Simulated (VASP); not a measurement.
Write the native input for VASP 6.6.1 that does the following.

- Task: single point
- Functional: LDA
- Potentials or basis: VASP PAW LDA potentials, release 64 (Sb, Pt)
- Cutoff: 520 eV
- k mesh: 6 × 6 × 4
- Occupations: gaussian, width 0.05 eV
- Spin: no spin polarisation
- Dipole correction: no
- Further INCAR settings: ALGO = Normal; EDIFF = 1e-06; NBANDS = 23

The structure of SbPt lies in POSCAR:

```
SbPt
1.0
    4.1735287998      0.0000000000      0.0000000000
   -2.0867643999      3.6143819640      0.0000000000
    0.0000000000      0.0000000000      5.5590484488
Sb Pt
2 2
Direct
    0.3333333333      0.6666666667      0.2500000000
    0.6666666667      0.3333333333      0.7500000000
    0.0000000000      0.0000000000      0.0000000000
    0.0000000000      0.0000000000      0.5000000000
```

The input as run:

INCAR

```
ALGO = Normal
EDIFF = 1E-6
ENCUT = 520
GGA = CA
ISIF = 2
ISMEAR = 0
LASPH = T
LCHARG = T
LELF = T
LREAL = F
LVHAR = T
LWAVE = F
NBANDS = 23
NELM = 60
PREC = Accurate
SIGMA = 0.05
```

KPOINTS

```
k-points
0
Gamma
  6 6 4
```

Potentials or basis: VASP PAW LDA potentials, release 64 (Sb, Pt).

The run is started by

```bash
$ cat potpaw_LDA.64/Sb/POTCAR potpaw_LDA.64/Pt/POTCAR > POTCAR
$ mpirun -np 1 vasp_std > vasp.out
```

It gave:

```
Pressure               : -5.2 GPa
Band gap on the k mesh : zero (bands 15 and 16 overlap by 3.94 eV)
```

Caveat: the cell stands under tension; spin-orbit coupling is left out, which moves the levels of the heavy elements.

It took 55 s on 1 thread of Oxide Virtual Turin-like Processor (shared host), peak memory 0.15 GiB.
